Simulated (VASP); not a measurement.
# GePt (Pnma) in VASP: further runs

Runs on GePt. Level: PBE. Tasks: relaxation of cell and atoms, single point.

Everything below comes from runs of VASP 6.6.1. Logs are shortened: lines on timing, memory, paths and dates and some standing lists are left out, and cuts for length are marked.

### 1 The cell of the first run

The structure is orthorhombic, space group Pnma (No. 62). The conventional cell has a = 5.827 Å, b = 3.745 Å, c = 6.191 Å, α = 90.00°, β = 90.00°, γ = 90.00°. Within 3.3 Å of Ge (site symmetry m) lie 6 Pt at 2.51 to 2.70 Å and 2 Ge at 3.07 Å. Pt (site symmetry m) has 6 Ge at 2.51 to 2.70 Å and 4 Pt at 3.00 to 3.04 Å within 3.3 Å.

### 2 Relaxation of cell and atoms, PBE

Contents of INCAR:

```
PREC = Accurate
ENCUT = 500
EDIFF = 1E-7
ISMEAR = 0
SIGMA = 0.1
LREAL = F
LASPH = T
NELM = 120
ALGO = Normal
ISIF = 3
LWAVE = F
LCHARG = F
GGA = PE
IBRION = 2
NSW = 80
EDIFFG = -0.015
GGA_COMPAT = F
NELMIN = 4
KPAR = 4
```

Contents of KPOINTS:

```
Automatic mesh
0
Gamma
  6 6 6
```

Contents of POSCAR:

```
GePt
1.0
   -5.8271351762      3.7445187411      0.0000000000
    5.8271351762      3.7445187411      0.0000000000
    0.0000000000     -3.7445187411     -6.1905450783
Ge Pt
8 8
Direct
    0.6746392759      0.4878694362      0.4125087121
    0.1746392759      0.9878694362      0.4125087121
    0.8253607241      0.0121305638      0.5874912879
    0.3253607241      0.5121305638      0.5874912879
    0.7378694362      0.4246392759      0.9125087121
    0.2378694362      0.9246392759      0.9125087121
    0.7621305638      0.0753607241      0.0874912879
    0.2621305638      0.5753607241      0.0874912879
    0.2776010731      0.2793850939      0.8069861669
    0.7776010731      0.7793850939      0.8069861669
    0.2223989269      0.2206149061      0.1930138331
    0.7223989269      0.7206149061      0.1930138331
    0.5293850939      0.0276010731      0.3069861669
    0.0293850939      0.5276010731      0.3069861669
    0.9706149061      0.4723989269      0.6930138331
    0.4706149061      0.9723989269      0.6930138331
```

Potentials or basis: VASP PAW PBE potentials, release 64 (Ge_d, Pt).

Command:

```console
$ cat potpaw_PBE.64/Ge_d/POTCAR potpaw_PBE.64/Pt/POTCAR > POTCAR
$ mpirun -np 4 vasp_std > vasp.out
```

OUTCAR:

```text
PREC = Accurate
   ENCUT = 500
   EDIFF = 1E-7
   ISMEAR = 0
   LREAL = F
   LASPH = T
   NELM = 120
   ISIF = 3
   GGA = PE
   IBRION = 2
   NSW = 80
   EDIFFG = -0.015
   NELMIN = 4

 ion  position               nearest neighbor table
   1  0.675  0.488  0.413-  15 2.51  12 2.55  11 2.55  10 2.68  13 2.70  14 2.70
   2  0.175  0.988  0.413-  16 2.51  11 2.55  12 2.55   9 2.68  14 2.70  13 2.70
   3  0.825  0.012  0.587-  13 2.51  10 2.55   9 2.55  12 2.68  15 2.70  16 2.70
   4  0.325  0.512  0.587-  14 2.51   9 2.55  10 2.55  11 2.68  16 2.70  15 2.70
   5  0.738  0.425  0.913-  12 2.51  15 2.55  16 2.55  14 2.68   9 2.70  10 2.70
   6  0.238  0.925  0.913-  11 2.51  16 2.55  15 2.55  13 2.68  10 2.70   9 2.70
   7  0.762  0.075  0.087-  10 2.51  13 2.55  14 2.55  16 2.68  11 2.70  12 2.70
   8  0.262  0.575  0.087-   9 2.51  14 2.55  13 2.55  15 2.68  12 2.70  11 2.70
   9  0.278  0.279  0.807-   8 2.51   4 2.55   3 2.55   2 2.68   5 2.70   6 2.70  15 3.00  16 3.00
                            12 3.04  11 3.04
  10  0.778  0.779  0.807-   7 2.51   3 2.55   4 2.55   1 2.68   6 2.70   5 2.70  15 3.00  16 3.00
                            11 3.04  12 3.04
  11  0.222  0.221  0.193-   6 2.51   2 2.55   1 2.55   4 2.68   7 2.70   8 2.70  13 3.00  14 3.00
                            10 3.04   9 3.04
  12  0.722  0.721  0.193-   5 2.51   1 2.55   2 2.55   3 2.68   8 2.70   7 2.70  13 3.00  14 3.00
                             9 3.04  10 3.04
  13  0.529  0.028  0.307-   3 2.51   7 2.55   8 2.55   6 2.68   1 2.70   2 2.70  11 3.00  12 3.00
                            15 3.04  16 3.04
  14  0.029  0.528  0.307-   4 2.51   8 2.55   7 2.55   5 2.68   2 2.70   1 2.70  11 3.00  12 3.00
                            16 3.04  15 3.04
  15  0.971  0.472  0.693-   1 2.51   5 2.55   6 2.55   8 2.68   3 2.70   4 2.70   9 3.00  10 3.00
                            13 3.04  14 3.04
  16  0.471  0.972  0.693-   2 2.51   6 2.55   5 2.55   7 2.68   4 2.70   3 2.70   9 3.00  10 3.00
                            14 3.04  13 3.04

  LATTYP: Found a face centered orthorhombic cell.
 ALAT       =     7.4890374822
 B/A-ratio  =     1.5561773299
 C/A-ratio  =     1.6532284938

  Lattice vectors:

 A1 = (   5.8271351762,   0.0000000000,  -6.1905450783)
 A2 = (   0.0000000000,   3.7445187411,  -6.1905450783)
 A3 = (   5.8271351762,   3.7445187411,   0.0000000000)

Analysis of symmetry for initial positions (statically):
=====================================================================
 Subroutine PRICEL returns following result:

  LATTYP: Found a simple orthorhombic cell.
 ALAT       =     3.7445187411
 B/A-ratio  =     1.5561773299
 C/A-ratio  =     1.6532284938

  Lattice vectors:

 A1 = (   0.0000000000,   3.7445187411,   0.0000000000)
 A2 = (   5.8271351762,   0.0000000000,   0.0000000000)
 A3 = (   0.0000000000,   0.0000000000,  -6.1905450783)

[... 164 lines left out ...]
   ISMEAR =     0;   SIGMA  =   0.10  broadening in eV -4-tet -1-fermi 0-gaus
   EFERMI_NEDOS =   21; number of points for ismear=-14 and -15
   IALGO  =     38    algorithm
   IMIX   =      4    mixing-type and parameters
     AMIX     =   0.40;   BMIX     =  1.00
     AMIX_MAG =   1.60;   BMIX_MAG =  1.00
  volume/ion in A,a.u.               =      16.88       113.94
  Fermi-wavevector in a.u.,A,eV,Ry     =   1.460961  2.760816 29.040365  2.134407
  Thomas-Fermi vector in A             =   2.577349
   LORBIT       =      0    0 simple, 1 ext, 2 COOP (PROOUT), +10 PAW based schemes
   GGA     = PE    functional components
   LHFCALC =     F    Hartree Fock is set to
   AEXX    =    0.0000 exact exchange contribution
   IVDW    =     0    specifies the selected vdW correction
   LEPSILON=     F    determine dielectric tensor
   LRPA    =     F    only Hartree local field effects (RPA)
 conjugate gradient relaxation of ions
 non-spin polarized calculation
 Gauss-broadening in eV      SIGMA  =   0.10
  energy-cutoff  :      500.00
  volume of cell :      270.15
 maximum number of plane-waves:      6883
 NGX is ok and might be reduce to    54
   NGX = 25   NGY = 25   NGZ = 27

--------------------------------------- Ionic step        1  -------------------------------------------

 number of electron     191.9999985 magnetization

 Free energy of the ion-electron system (eV)
  ---------------------------------------------------
  ext. energy  EPLUGINS =         0.00000000
  ---------------------------------------------------
  free energy    TOTEN  =       -92.37226544 eV

  energy without entropy =      -92.35313137  energy(sigma->0) =      -92.36269840

------------------------ aborting loop because EDIFF is reached ----------------------------------------

  FORCE on cell =-STRESS in cart. coord.  units (eV):
  Direction    XX          YY          ZZ          XY          YZ          ZX
  --------------------------------------------------------------------------------------
  -------------------------------------------------------------------------------------
  Total       -0.0871057      0.1206101     -0.4482177     -0.0000000      0.0000000      0.0000000
  in kB       -0.5165913      0.7152937     -2.6582122     -0.0000000      0.0000000      0.0000000
  external PRESSURE =      -0.8198366 kB  Pullay stress =       0.0000000 kB
[... 287 lines left out ...]
--------------------------------------- Ionic step        7  -------------------------------------------

 number of electron     191.9999982 magnetization

 Free energy of the ion-electron system (eV)
  ---------------------------------------------------
  ext. energy  EPLUGINS =         0.00000000
  ---------------------------------------------------
  free energy    TOTEN  =       -92.37359092 eV

  energy without entropy =      -92.35470511  energy(sigma->0) =      -92.36414802

 E-fermi :   9.0803     XC(G=0): -12.2151

 val. band max:        9.0655403326   @ k =  -0.3333   0.3333   0.5000
 cond. band min:       9.0839385208   @ k =   0.0000   0.0000   0.5000
 fundamental gap:      0.0183981882
 Fermi energy:         9.0802896014

 k-point     1 :       0.0000    0.0000    0.0000
  band No.  band energies     occupation
      1     -16.0190      2.00000
      2     -16.0125      2.00000
      3     -16.0115      2.00000
      4     -16.0093      2.00000
      5     -16.0080      2.00000
      6     -16.0080      2.00000
[... 2653 lines left out ...]
    107      12.2174      0.00000
    108      12.4038      0.00000

 [... further k-points ...]

 [bands above 108 left out]

------------------------ aborting loop because EDIFF is reached ----------------------------------------

  FORCE on cell =-STRESS in cart. coord.  units (eV):
  Direction    XX          YY          ZZ          XY          YZ          ZX
  --------------------------------------------------------------------------------------
  -------------------------------------------------------------------------------------
  Total       -0.0943892      0.1106784     -0.0061506     -0.0000000      0.0000000      0.0000000
  in kB       -0.5601933      0.6568689     -0.0365031     -0.0000000      0.0000000      0.0000000
  external PRESSURE =       0.0200575 kB  Pullay stress =       0.0000000 kB
[... 31 lines left out ...]
  FREE ENERGIE OF THE ION-ELECTRON SYSTEM (eV)
  ---------------------------------------------------
  free  energy   TOTEN  =       -92.3735909219 eV

  energy  without entropy=      -92.3547051132  energy(sigma->0) =      -92.36414802

 reached required accuracy - stopping structural energy minimisation
```

OSZICAR:

```text
N       E                     dE             d eps       ncg     rms          rms(c)
DAV:   1     0.335060286203E+04    0.33506E+04   -0.68611E+04 14143   0.414E+03
DAV:   2     0.629021347767E+03   -0.27216E+04   -0.25858E+04 10580   0.125E+03
[... 68 lines left out ...]
DAV:   2    -0.923736433501E+02   -0.24637E-03   -0.39762E-03 13022   0.325E-01    0.491E-02
DAV:   3    -0.923736000881E+02    0.43262E-04   -0.99076E-05 14323   0.665E-02    0.254E-02
DAV:   4    -0.923735894634E+02    0.10625E-04   -0.48634E-05 13878   0.431E-02    0.688E-03
DAV:   5    -0.923735901631E+02   -0.69970E-06   -0.12728E-05 11245   0.286E-02    0.436E-03
DAV:   6    -0.923735907877E+02   -0.62463E-06   -0.82155E-07 11758   0.575E-03    0.148E-03
DAV:   7    -0.923735909778E+02   -0.19009E-06   -0.11473E-07  5766   0.199E-03    0.387E-04
DAV:   8    -0.923735909219E+02    0.55916E-07   -0.38040E-08  5581   0.137E-03
   7 F= -.92373591E+02 E0= -.92364148E+02  d E =-.303329E-03
```

CONTCAR:

```text
GePt
   1.00000000000000
    -5.8288462083409778    3.7506066926890314    0.0000000000000000
     5.8288462083409778    3.7506066926890314    0.0000000000000000
     0.0000000000000000   -3.7506066926890314   -6.1741990151395107
  Ge              Pt
     8     8
Direct
     0.6740662718078030    0.4875260827718413    0.4115923545796443
     0.1740662718078030    0.9875260827718412    0.4115923545796443
     0.8259337281921970    0.0124739172281588    0.5884076454203558
     0.3259337281921969    0.5124739172281588    0.5884076454203558
     0.7375260827718412    0.4240662718078031    0.9115923545796442
     0.2375260827718412    0.9240662718078030    0.9115923545796442
[... 8 lines left out ...]
     0.9703215083548810    0.4721587845804621    0.6924802930353378
     0.4703215083548811    0.9721587845804621    0.6924802930353378

  0.00000000E+00  0.00000000E+00  0.00000000E+00
  0.00000000E+00  0.00000000E+00  0.00000000E+00
  0.00000000E+00  0.00000000E+00  0.00000000E+00
  0.00000000E+00  0.00000000E+00  0.00000000E+00
  0.00000000E+00  0.00000000E+00  0.00000000E+00
  0.00000000E+00  0.00000000E+00  0.00000000E+00
[... 8 lines left out ...]
  0.00000000E+00  0.00000000E+00  0.00000000E+00
  0.00000000E+00  0.00000000E+00  0.00000000E+00
```

It took 29 min on 4 MPI ranks of Intel Xeon 6975P-C (Granite Rapids), shared host; peak memory 1.1 GiB.

Results:

* Free energy: -92.3736 eV
* Relaxed volume: 16.87 Å³/atom
* Relaxed cell: a = 6.931 Å, b = 6.931 Å, c = 7.224 Å, α = 106.32°, β = 106.32°, γ = 114.48°
* Space group after relaxing (to 0.1 Å): Pnma (No. 62)
* Energy gained by relaxing: 0.1 meV/atom
* Ionic steps: 7
* Pressure after relaxing: 0.0 GPa
* Largest force after relaxing: 0.006 eV/Å
* Band gap on the k mesh: zero (bands 96 and 97 overlap by 0.83 eV)

Forces in eV/Å, atoms in the order of the input:
```
Ge  -0.003  0.000 -0.005
Ge  -0.003  0.000 -0.005
Ge   0.003  0.000  0.005
Ge   0.003  0.000  0.005
Ge   0.003  0.000 -0.005
Ge   0.003  0.000 -0.005
Ge  -0.003  0.000  0.005
Ge  -0.003  0.000  0.005
Pt   0.003  0.000 -0.005
Pt   0.003  0.000 -0.005
Pt  -0.003  0.000  0.005
Pt  -0.003  0.000  0.005
Pt  -0.003  0.000 -0.005
Pt  -0.003  0.000 -0.005
Pt   0.003  0.000  0.005
Pt   0.003  0.000  0.005
```

Stress tensor (GPa, compression positive):
```
-0.06  0.00  0.00
 0.00  0.07  0.00
 0.00  0.00  0.00
```

Step by step:
| step | energy change (eV) | largest force (eV/Å) | pressure (GPa) | volume (Å³) |
| --- | --- | --- | --- | --- |
| 1 | 0.0000 | 0.0260 | -0.08 | 270.15 |
| 2 | -0.0006 | 0.0220 | 0.11 | 269.82 |
| 3 | -0.0006 | 0.0242 | 0.15 | 269.76 |
| 4 | -0.0010 | 0.0252 | 0.03 | 269.95 |
| 5 | -0.0010 | 0.0258 | -0.03 | 270.05 |
| 6 | -0.0012 | 0.0164 | -0.03 | 270.02 |
| 7 | -0.0013 | 0.0059 | 0.00 | 269.96 |

Final structure:
```xyz
16
Lattice="-5.8288 3.7506 0.0000 5.8288 3.7506 0.0000 0.0000 -3.7506 -6.1742" Properties=species:S:1:pos:R:3 pbc="T T T"
Ge   -1.0873    2.8130   -2.5413
Ge    4.7415    2.8130   -2.5413
Ge   -4.7415    0.9377   -3.6329
Ge    1.0873    0.9377   -3.6329
Ge   -1.8271    0.9377   -5.6284
Ge    4.0017    0.9377   -5.6284
Ge   -4.0017    2.8130   -0.5458
Ge    1.8271    2.8130   -0.5458
Pt    0.0107   -0.9377   -4.9858
Pt    0.0107    2.8130   -4.9858
Pt   -0.0107    0.9377   -1.1884
Pt   -0.0107    4.6883   -1.1884
Pt   -2.9251    0.9377   -1.8987
Pt    2.9037    0.9377   -1.8987
Pt   -2.9037    2.8130   -4.2755
Pt    2.9251    2.8130   -4.2755
```

Caveat: spin-orbit coupling is left out, which moves the levels of the heavy elements.

(Part 1 of 2 ends here.)

The gap in the log of VASP goes by the Fermi energy; the results here count the filled bands.